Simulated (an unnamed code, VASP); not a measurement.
One calculation of TaN, two programs

```
CELL_PARAMETERS angstrom
5.20509 0.00000 0.00000
-2.60254 4.50774 0.00000
0.05807 0.00000 2.90359
ATOMIC_POSITIONS crystal
Ta 0.00000 0.00000 0.00000
Ta 0.33341 0.66682 0.50000
Ta 0.66659 0.33318 0.50000
N 0.50000 0.00000 0.00000
N 0.50000 0.50000 0.00000
N 0.00000 0.50000 0.00000
```

Change from the starting cell: shear of c along a, cell held, atoms relaxed: +2.0 %.

Alike in both runs: functional PBEsol; k mesh 12 × 12 × 12; occupations gaussian, width 0.1 eV; no spin polarisation.

The unnamed code relaxed the structure, and its values are those at the end. VASP's run is a single point on that final structure, the one shown.

```csv
,VASP,unnamed code
version,VASP 6.6.1,unnamed code
potentials or method,"VASP PAW PBE potentials, release 64 (Ta_pv, N)","scalar-relativistic, plane waves, PAW"
plane-wave cutoff (eV),520,420
valence electrons in the cell,48,54
```

The unnamed code gave:

```
gap on the k mesh at the Fermi level (eV) : none
pressure (GPa)                            : 0.1
```

**Question.** Estimate VASP's values.

**Answer.** gap on the k mesh at the Fermi level (eV): none; pressure (GPa): 1.0.

VASP's potentials were made for PBE, not for PBEsol. A gap of «none» marks a metal or a gap that the smearing closes. VASP's potentials hold 48 valence electrons a cell and the unnamed code's 54, so a difference there can come from the potentials and not from the codes. The unnamed code's warnings: stress scf threshold loose.

Neither program's run includes spin-orbit coupling.

Cost of the runs:

- unnamed code: 98 s of wall time on 1 thread of an Arm Neoverse V1, started by `dft run input.yaml --threads 1 --pin off --max-ram 2560MiB --backend cpu --events-out ev --progress --plain --runs-dir out`.

Each time is that of a single run on a shared host, so it is rough. The unnamed code's time covers its whole relaxation, of 2 steps. The unnamed code was a development build.
